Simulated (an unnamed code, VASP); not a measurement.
As: VASP beside the unnamed code

INCAR

```
PREC = Accurate
ENCUT = 520
EDIFF = 1E-8
ISMEAR = -1
SIGMA = 0.05
LREAL = False
LASPH = True
NELM = 60
ALGO = Normal
ISIF = 2
LWAVE = False
LCHARG = False
GGA = CA
LEFG = True
NBANDS = 12
```

File KPOINTS:

```
Automatic mesh
0
Gamma
  13 13 13
```

File POSCAR:

```
As
1.0
    1.8413764564      1.0631191928      3.4146118702
   -1.8413764564      1.0631191928      3.4146118702
    0.0000000000     -2.1262383856      3.4146118702
As
2
Direct
    0.2275400000      0.2275400000      0.2275400000
    0.7724600000      0.7724600000      0.7724600000
```

Input for the unnamed code:

```yaml
crystal:
  lattice:
    - [1.8413764564, 1.0631191928, 3.4146118702]
    - [-1.8413764564, 1.0631191928, 3.4146118702]
    - [0.0, -2.1262383856, 3.4146118702]
  atoms:
    - { symbol: As, position: [0.22754, 0.22754, 0.22754] }
    - { symbol: As, position: [0.77246, 0.77246, 0.77246] }
kpoints:
  mp_grid: { grid: [13, 13, 13] }
scf:
  occupations: { method: fermi_dirac, width: 0.05 }
hamiltonian:
  xc: lda
  pseudopotentials: { kind: all_electron, datasets: crystal }
output:
  forces: true
  stress: true
  eigenvalues: true
  efg: { contact_densities: true }
```

Change from the starting cell: volume scaled by 0.94, crystal datasets.

Alike in both runs: task electric field gradients; functional LDA; k mesh 13 × 13 × 13; occupations fermi-dirac, width 0.05 eV; no spin polarisation.

|  | VASP | unnamed code |
| --- | --- | --- |
| version | VASP 6.6.1 | unnamed code |
| potentials or method | VASP PAW LDA potentials, release 64 (As), cutoff 520 eV | all-electron PAW with datasets made for the crystal, scalar-relativistic |

The unnamed code gave:

```
pressure (GPa)                                                : 3.8
traceless stress, the component that is largest in VASP (GPa) : -1.75
rms of the force components (eV/Å)                            : 0.289
size of Vzz on the site where it differs most (V/Å²)          : 49.6
```

Problem. Which values does VASP return?

Solution. Pressure (GPa): 4.4; traceless stress, the component that is largest in VASP (GPa): -1.92; rms of the force components (eV/Å): 0.340; size of Vzz on the site where it differs most (V/Å²): 46.0.

LDA's correlation is that of Perdew and Zunger in VASP and of Perdew and Wang (1992) in the unnamed code. Atom by atom the forces differ by 0.051 eV/Å (rms over components). The unnamed code ran all-electron here, and VASP with PAW potentials.

How long it took:

- unnamed code: 11 s of wall time on 1 thread of an Arm Neoverse V1, started by `dft run input.yaml --threads 1 --pin off --max-ram 3072MiB --backend cpu --events-out ev --progress --plain --runs-dir out`.

Each time is that of a single run on a shared host, so it is rough. A run may also have computed things that aren't shown. The unnamed code was a development build. These times show the scale of the cost.
